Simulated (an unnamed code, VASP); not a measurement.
## Ag2Rh: VASP beside the unnamed code

```
Ag Rh
1.0
     2.79915    0.00000    0.00000
    -1.39958    2.42414    0.00000
     0.00000    0.00000   14.51412
Ag Rh
4 2
Cartesian
  0.0000 1.6161 8.5046
  1.3996 0.8080 1.2476
  0.0000 1.6161 13.2666
  1.3996 0.8080 6.0095
  0.0000 1.6161 3.6285
  1.3996 0.8080 10.8856
```

Alike in both runs: functional PBE; k mesh 6 × 6 × 2; occupations gaussian, width 0.1 eV; no spin polarisation.

The unnamed code relaxed the structure, and its values are those at the end. VASP's run is a single point on that final structure, the one shown.

```csv
,VASP,unnamed code
version,VASP 6.6.1,unnamed code
potentials or method,"VASP PAW PBE potentials, release 64 (Ag, Rh_pv)","scalar-relativistic, plane waves, PAW"
plane-wave cutoff (eV),520,420
valence electrons in the cell,74,110
```

VASP gave:

| Property | Result |
| --- | --- |
| gap on the k mesh at the Fermi level (eV) | none |
| pressure (GPa) | -0.2 |

What did the unnamed code give for the same quantities?

gap on the k mesh at the Fermi level (eV): none; pressure (GPa): -0.1.

A gap of «none» marks a metal or a gap that the smearing closes. The functional is the same, so the differences come from potentials, cutoffs and numerics. VASP's potentials hold 74 valence electrons a cell and the unnamed code's 110, so a difference there can come from the potentials and not from the codes.

The k mesh is coarse, so the values compare programs but aren't converged.

How long it took:

- unnamed code: 56 s of wall time on 1 thread of an Arm Neoverse V2, started by `dft run input.yaml --threads 1 --pin off --max-ram 2560MiB --backend cpu --events-out ev --progress --plain --runs-dir out`.

Each run was timed once on a host shared with other jobs, which can slow it. The unnamed code's time covers its whole relaxation, of 11 steps. The unnamed code was a development build. These times show the scale of the cost.
